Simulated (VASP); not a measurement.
A run of VASP 6.6.1 is set up as follows.

The input POSCAR:

```
CsAl2Pt2
1.0
    4.4298410000      0.0000000000      0.0000000000
    0.0000000000      4.4298410000      0.0000000000
    0.0000000000      0.0000000000     10.3920700000
Pt Al Cs
4 4 2
Direct
    0.0000000000      0.0000000000      0.0000000000
    0.5000000000      0.5000000000      0.0000000000
    0.0000000000      0.5000000000      0.3760000000
    0.5000000000      0.0000000000      0.6240000000
    0.0000000000      0.0000000000      0.5000000000
    0.5000000000      0.5000000000      0.5000000000
    0.0000000000      0.5000000000      0.1310000000
    0.5000000000      0.0000000000      0.8690000000
    0.0000000000      0.5000000000      0.7440000000
    0.5000000000      0.0000000000      0.2560000000
```

Contents of INCAR.step1:

```
SYSTEM = CsAl2Pt2
ALGO = Normal ; EDIFF = 1E-5
ENCUT = 520 ; GGA = PE
ISIF = 2 ; ISMEAR = -1
LASPH = .TRUE. ; LCHARG = .FALSE.
LREAL = .FALSE. ; LWAVE = .TRUE.
NBANDS = 46 ; NELM = 60
PREC = Accurate ; SIGMA = 0.1
```

File INCAR.step2:

```
SYSTEM = CsAl2Pt2
ALGO = Normal ; EDIFF = 1E-6
ENCUT = 520 ; GGA = PE
HFSCREEN = 0.2079 ; ISIF = 2
ISMEAR = -1 ; ISTART = 1
LASPH = .TRUE. ; LCHARG = .FALSE.
LHFCALC = .TRUE. ; LREAL = .FALSE.
LWAVE = .FALSE. ; NBANDS = 46
NELM = 60 ; PREC = Accurate
PRECFOCK = Fast ; SIGMA = 0.1
```

Contents of KPOINTS:

```
k-points
0
G
  3 3 1
  0 0 0
```

Potentials or basis: VASP PAW PBE potentials, release 64 (Pt, Al, Cs_sv).

Launch:

```console
$ cat potpaw_PBE.64/Pt/POTCAR potpaw_PBE.64/Al/POTCAR potpaw_PBE.64/Cs_sv/POTCAR > POTCAR
$ cp INCAR.step1 INCAR
$ mpirun -np 1 vasp_std > vasp.out
$ cp INCAR.step2 INCAR
$ mpirun -np 1 vasp_std > vasp.out
```

What does it give for the largest force?

1.215 eV/Å.

Predict the band gap on the k mesh.

zero (bands 35 and 36 overlap by 0.78 eV).

Estimate the pressure.

4.8 GPa.

Stress tensor (GPa, compression positive):
```
4.25 0.00 0.00
0.00 4.25 0.00
0.00 0.00 5.80
```

Caveat: the k points lie up to 0.60 Å⁻¹ apart, too coarse for converged energies and pressures of a metal; the PAW data sets were made with another functional, which shifts forces and pressure a little; spin-orbit coupling is left out, which moves the levels of the heavy elements.

Timing: the HSE06 single point behind this (10 atoms in its input) needed 13 min on one MPI rank of AMD EPYC (Zen 3). The host was shared with other jobs, which can slow a run.
